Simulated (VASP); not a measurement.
A run of VASP 6.6.1 is set up as follows.

The input INCAR:

```
  PREC = Accurate
  ENCUT = 520
  EDIFF = 1E-7
  ISMEAR = 0
  SIGMA = 0.15
  LREAL = F
  LASPH = T
  NELM = 100
  ALGO = Fast
  ISIF = 2
  LWAVE = F
  LCHARG = F
  GGA = PS
  NBANDS = 36
```

KPOINTS

```
Automatic mesh
0
Gamma
  10 10 6
```

File POSCAR:

```
Ti3Al5
1.0
    4.0774598760      0.0000000000      0.0000000000
    0.0000000000      4.0774598760      0.0000000000
    0.0000000000      0.0000000000      8.5043070784
Ti Al
3 5
Direct
    0.0000000000      0.0000000000      0.5000000000
    0.5000000000      0.5000000000      0.0000000000
    0.5000000000      0.5000000000      0.5000000000
    0.0000000000      0.5000000000      0.2523516174
    0.0000000000      0.5000000000      0.7476483826
    0.5000000000      0.0000000000      0.2523516174
    0.5000000000      0.0000000000      0.7476483826
    0.0000000000      0.0000000000      0.0000000000
```

Potentials or basis: VASP PAW PBE potentials, release 64 (Ti_sv, Al).

Launch:

```console
$ cat potpaw_PBE.64/Ti_sv/POTCAR potpaw_PBE.64/Al/POTCAR > POTCAR
$ mpirun -np 1 vasp_std > vasp.out
```

**Question.** Predict the band gap on the k mesh.

**Answer.** Zero (an odd number of electrons rules out a gap without spin polarisation).

**Question.** Predict the largest force.

**Answer.** 0.145 eV/Å.

**Question.** What does it give for the pressure?

**Answer.** -11.0 GPa.

Stress tensor (GPa, compression positive):
```
-11.84   0.00   0.00
  0.00 -11.84   0.00
  0.00   0.00  -9.43
```

Caveat: the cell differs from its parent crystal (strain +0.050 along x and y, +0.025 along z); the cell stands under tension; the PAW data sets were made with another functional, which shifts forces and pressure a little.

Cost: the PBEsol single point behind this (8 atoms in its input) took 27 min (wall time) on one MPI rank of Intel Xeon Platinum 8259CL (Skylake/Cascade Lake). The host was shared with other jobs, which can slow a run.
